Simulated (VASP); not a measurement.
# Cu (I4/mmm) in VASP: further runs, part 2 of 2

VASP 6.6.1.

## Step 3: Single point, r2SCAN (strain +0.000 along x and y, +0.050 along z)

File POSCAR:

```
Cu
1.0
   -1.4427933200      1.4427933200      1.4448855225
    1.4427933200     -1.4427933200      1.4448855225
    1.4427933200      1.4427933200     -1.4448855225
Cu
1
Direct
    0.0000000000      0.0000000000      0.0000000000
```

File INCAR.step1:

```
SYSTEM = Cu
PREC = Accurate
ENCUT = 520
ISMEAR = 0
SIGMA = 0.15
LREAL = .False.
LASPH = .True.
NELM = 100
NBANDS = 12
GGA = PE
ALGO = Normal
EDIFF = 1E-4
LWAVE = .True.
LCHARG = .False.
```

File INCAR.step2:

```
SYSTEM = Cu
PREC = Accurate
ENCUT = 520
EDIFF = 1E-7
ISMEAR = 0
SIGMA = 0.15
LREAL = .False.
LASPH = .True.
NELM = 100
ALGO = Normal
ISIF = 2
LWAVE = .False.
LCHARG = .False.
METAGGA = R2SCAN
LMIXTAU = .True.
NBANDS = 12
ISTART = 1
```

File KPOINTS:

```
Automatic mesh
0
Gamma
  24 24 24
  0 0 0
```

Potentials or basis: VASP PAW PBE potentials, release 64 (Cu).

Launch:

```sh
cat potpaw_PBE.64/Cu/POTCAR > POTCAR
cp INCAR.step1 INCAR
mpirun -np 1 vasp_std > vasp.out
cp INCAR.step2 INCAR
mpirun -np 1 vasp_std > vasp.out
```

OUTCAR:

```text
SYSTEM = Cu
   PREC = Accurate
   ENCUT = 520
   EDIFF = 1E-7
   ISMEAR = 0
   LREAL = .False.
   LASPH = .True.
   NELM = 100
   ISIF = 2
   METAGGA = R2SCAN
   ISTART = 1

 ion  position               nearest neighbor table
   1  0.000  0.000  0.000-

  LATTYP: Found a body centered tetragonal cell.
 ALAT       =     2.8855866400
 C/A-ratio  =     1.0014501055

  Lattice vectors:

 A1 = (  -1.4427933200,   1.4427933200,   1.4448855225)
 A2 = (   1.4427933200,  -1.4427933200,   1.4448855225)
 A3 = (   1.4427933200,   1.4427933200,  -1.4448855225)

Analysis of symmetry for initial positions (statically):
=====================================================================
 Subroutine PRICEL returns:
 Original cell was already a primitive cell.

 Routine SETGRP: Setting up the symmetry group for a
 body centered tetragonal supercell.

 Subroutine GETGRP returns: Found 16 space group operations
 (whereof 16 operations were pure point group operations)
 out of a pool of 16 trial point group operations.

The static configuration has the point symmetry D_4h.

Analysis of symmetry for dynamics (positions and initial velocities):
=====================================================================
 Subroutine PRICEL returns:
 Original cell was already a primitive cell.

 Routine SETGRP: Setting up the symmetry group for a
 body centered tetragonal supercell.

 Subroutine GETGRP returns: Found 16 space group operations
 (whereof 16 operations were pure point group operations)
 out of a pool of 16 trial point group operations.

The dynamic configuration has the point symmetry D_4h.

 Subroutine INISYM returns: Found 16 space group operations
 (whereof 16 operations are pure point group operations),
 and found     1 'primitive' translations

----------------------------------------------------------------------------------------

                                     Primitive cell

  volume of cell :      12.0310

  direct lattice vectors                    reciprocal lattice vectors
    -1.442793320  1.442793320  1.444885522     0.000000000  0.346549983  0.346048176
     1.442793320 -1.442793320  1.444885522     0.346549983  0.000000000  0.346048176
     1.442793320  1.442793320 -1.444885522     0.346549983  0.346549983  0.000000000

  length of vectors
     2.500199852  2.500199852  2.500199852     0.489740983  0.489740983  0.490095685

  position of ions in fractional coordinates (direct lattice)
     0.000000000  0.000000000  0.000000000

  ion indices of the primitive-cell ions
   primitive index   ion index
                 1           1

----------------------------------------------------------------------------------------

 KPOINTS: Automatic mesh

Automatic generation of k-mesh.
 Grid dimensions read from file:
 generate k-points for:   24   24   24

 Generating k-lattice:

  Cartesian coordinates                     Fractional coordinates (reciprocal lattice)
     0.000000000  0.014439583  0.014418674     0.041666667  0.000000000  0.000000000
     0.014439583  0.000000000  0.014418674     0.000000000  0.041666667  0.000000000
     0.014439583  0.014439583  0.000000000     0.000000000  0.000000000  0.041666667

  Length of vectors
     0.020405874  0.020405874  0.020420654

  Shift w.r.t. Gamma in fractional coordinates (k-lattice)
     0.000000000  0.000000000  0.000000000

 Subroutine IBZKPT returns following result:
 ===========================================

 Found   1063 irreducible k-points:

 Following reciprocal coordinates:
            Coordinates               Weight
  0.000000  0.000000  0.000000      1.000000
  0.041667  0.000000  0.000000      8.000000
  0.083333 -0.000000  0.000000      8.000000
  0.125000  0.000000  0.000000      8.000000
  0.166667 -0.000000  0.000000      8.000000
  0.208333  0.000000 -0.000000      8.000000
[... 16 lines left out ...]
  0.416667  0.041667  0.000000     16.000000
  0.458333  0.041667 -0.000000     16.000000
 [... further k-points ...]
   k-points           NKPTS =   1063   k-points in BZ     NKDIM =   1063   number of bands    NBANDS=     12
   number of dos      NEDOS =    301   number of ions     NIONS =      1
   total plane-waves  NPLWV =   8000
   dimension x,y,z NGX =    20 NGY =   20 NGZ =   20
   dimension x,y,z NGXF=    40 NGYF=   40 NGZF=   40
   ions per type =               1
   NGX,Y,Z   is equivalent  to a cutoff of  13.30, 13.30, 13.30 a.u.
   NGXF,Y,Z  is equivalent  to a cutoff of  26.60, 26.60, 26.60 a.u.
 SYSTEM =  Cu
   PREC   = accura    normal or accurate (medium, high low for compatibility)
   ISTART =      1    job   : 0-new  1-cont  2-samecut
   ICHARG =      0    charge: 1-file 2-atom 10-const
   ISPIN  =      1    spin polarized calculation?
   LNONCOLLINEAR =      F non collinear calculations
   LSORBIT =      F    spin-orbit coupling
   LASPH  =      T    aspherical Exc in radial PAW
   ENCUT  =  520.0 eV  38.22 Ry    6.18 a.u.   4.65  4.65  4.65*2*pi/ulx,y,z
   NELM   =    100;   NELMIN=  2; NELMDL=  0     # of ELM steps
   EDIFF  = 0.1E-06   stopping-criterion for ELM
   LREAL  =      F    real-space projection
   EDIFFG = 0.1E-05   stopping-criterion for IOM
   NSW    =      0    number of steps for IOM
   IBRION =     -1    ionic relax: 0-MD 1-quasi-New 2-CG
   NFREE  =      0    steps in history (QN), initial steepest desc. (CG)
   ISIF   =      2    stress and relaxation
   ISYM   =      2    0-nonsym 1-usesym 2-fastsym
   POTIM  = 0.5000    time-step for ionic-motion
   TEBEG  =    0.0;   TEEND  =   0.0 temperature during run
   PSTRESS=    0.0 pullay stress
   NELECT =      11.0000    total number of electrons
   NUPDOWN=      -1.0000    fix difference up-down
   EMIN   =  10.00;   EMAX   =-10.00  energy-range for DOS
   EFERMI =   0.00;   METHOD = LEGACY
   ISMEAR =     0;   SIGMA  =   0.15  broadening in eV -4-tet -1-fermi 0-gaus
   EFERMI_NEDOS =   21; number of points for ismear=-14 and -15
   IALGO  =     38    algorithm
   IMIX   =      4    mixing-type and parameters
     AMIX     =   0.40;   BMIX     =  1.00
     AMIX_MAG =   1.60;   BMIX_MAG =  1.00
  volume/ion in A,a.u.               =      12.03        81.19
  Fermi-wavevector in a.u.,A,eV,Ry     =   1.588931  3.002645 34.350673  2.524703
  Thomas-Fermi vector in A             =   2.687859
   LORBIT       =      0    0 simple, 1 ext, 2 COOP (PROOUT), +10 PAW based schemes
   METAGGA = R2SCAN    functional components
   LHFCALC =     F    Hartree Fock is set to
   AEXX    =    0.0000 exact exchange contribution
   IVDW    =     0    specifies the selected vdW correction
   LEPSILON=     F    determine dielectric tensor
   LRPA    =     F    only Hartree local field effects (RPA)
 non-spin polarized calculation
 Gauss-broadening in eV      SIGMA  =   0.15
  energy-cutoff  :      520.00
  volume of cell :       12.03
 maximum number of plane-waves:       339
   NGX =  9   NGY =  9   NGZ =  9

 number of electron      11.0000004 magnetization

 Free energy of the ion-electron system (eV)
  ---------------------------------------------------
  ext. energy  EPLUGINS =         0.00000000
  ---------------------------------------------------
  free energy    TOTEN  =       -10.78254871 eV

  energy without entropy =      -10.77781730  energy(sigma->0) =      -10.78018301

 E-fermi :   7.1642     XC(G=0): -13.6250

 val. band max:        7.1599115979   @ k =   0.5000   0.3333   0.0417
 cond. band min:       7.1693631459   @ k =  -0.2500  -0.2917   0.0833
 fundamental gap:      0.0094515480
 Fermi energy:         7.1642345621

 k-point     1 :       0.0000    0.0000    0.0000
  band No.  band energies     occupation
      1      -2.3463      2.00000
      2       4.0150      2.00000
      3       4.0151      2.00000
      4       4.0204      2.00000
      5       4.9954      2.00000
      6       5.0009      2.00000
      7      33.0081      0.00000
      8      33.0417      0.00000
      9      33.0418      0.00000
     10      36.5255      0.00000
     11      36.5622      0.00000
     12      36.5623      0.00000
[... 331 lines left out ...]
 k-point    24 :       0.4583    0.0417   -0.0000
  band No.  band energies     occupation
      1       2.1133      2.00000
      2       3.3183      2.00000
      3       4.9563      2.00000
      4       5.0454      2.00000
      5       5.5789      2.00000
      6       6.7594      1.99986
      7      11.8064      0.00000
      8      24.5583      0.00000
      9      25.3436      0.00000
     10      29.6185      0.00000
     11      32.5597      0.00000
     12      41.5769      0.00000

 [... further k-points ...]
[... 5 lines left out ...]
  --------------------------------------------------------------------------------------
  -------------------------------------------------------------------------------------
  Total       -0.4648023     -0.4648023     -0.4640105      0.0000000      0.0000000      0.0000000
  in kB      -61.8980789    -61.8980789    -61.7926312      0.0000000      0.0000000      0.0000000
  external PRESSURE =     -61.8629297 kB  Pullay stress =       0.0000000 kB

 VOLUME and BASIS-vectors are now :
 -----------------------------------------------------------------------------
  energy-cutoff  :      520.00
  volume of cell :       12.03
      direct lattice vectors                 reciprocal lattice vectors
    -1.442793320  1.442793320  1.444885522     0.000000000  0.346549983  0.346048176
     1.442793320 -1.442793320  1.444885522     0.346549983  0.000000000  0.346048176
     1.442793320  1.442793320 -1.444885522     0.346549983  0.346549983  0.000000000

 POSITION                                       TOTAL-FORCE (eV/Angst)
 -----------------------------------------------------------------------------------
      0.00000      0.00000      0.00000         0.000000      0.000000     -0.000000
 -----------------------------------------------------------------------------------
    total drift:                               -0.000000     -0.000000      0.000000

  FREE ENERGIE OF THE ION-ELECTRON SYSTEM (eV)
  ---------------------------------------------------
  free  energy   TOTEN  =       -10.7825487117 eV

  energy  without entropy=      -10.7778172984  energy(sigma->0) =      -10.78018301
```

OUTCAR.step1:

```text
SYSTEM = Cu
   PREC = Accurate
   ENCUT = 520
   ISMEAR = 0
   LREAL = .False.
   LASPH = .True.
   NELM = 100
[... 577 lines left out ...]
 -----------------------------------------------------------------------------------
      0.00000      0.00000      0.00000        -0.000000     -0.000000      0.000000
 -----------------------------------------------------------------------------------
    total drift:                                0.000000     -0.000000     -0.000000

  FREE ENERGIE OF THE ION-ELECTRON SYSTEM (eV)
  ---------------------------------------------------
  free  energy   TOTEN  =        -3.6933166041 eV

  energy  without entropy=       -3.6884737260  energy(sigma->0) =       -3.69089517
```

It took 13 min on 1 thread of Intel Xeon 8259CL, shared host; peak memory 0.23 GiB.

Results:

```yaml
Free_energy: -10.7825 eV
Pressure: -6.2 GPa
Band_gap_on_the_k_mesh: zero (an odd number of electrons rules out a gap without spin polarisation)
```

Levels at points of the mesh, in eV from the Fermi level:
```
           k point  band 4  band 5  band 6  band 7  band 8  band 9
(0.00, 0.00, 0.00)   -3.14   -2.17   -2.16   25.84   25.88   25.88
(0.50, 0.00, 0.00)   -2.06   -1.43   -0.56    4.49   18.13   18.25
(0.50, 0.50, 0.00)   -2.06   -1.43   -0.55    4.50   18.09   18.21
(0.50, 0.50, 0.50)   -1.60   -1.60    8.54    8.60    8.60   13.82
```

Caveat: the cell differs from its parent crystal (strain +0.000 along x and y, +0.050 along z); the cell stands under tension; the PAW data sets were made with another functional, which shifts forces and pressure a little.
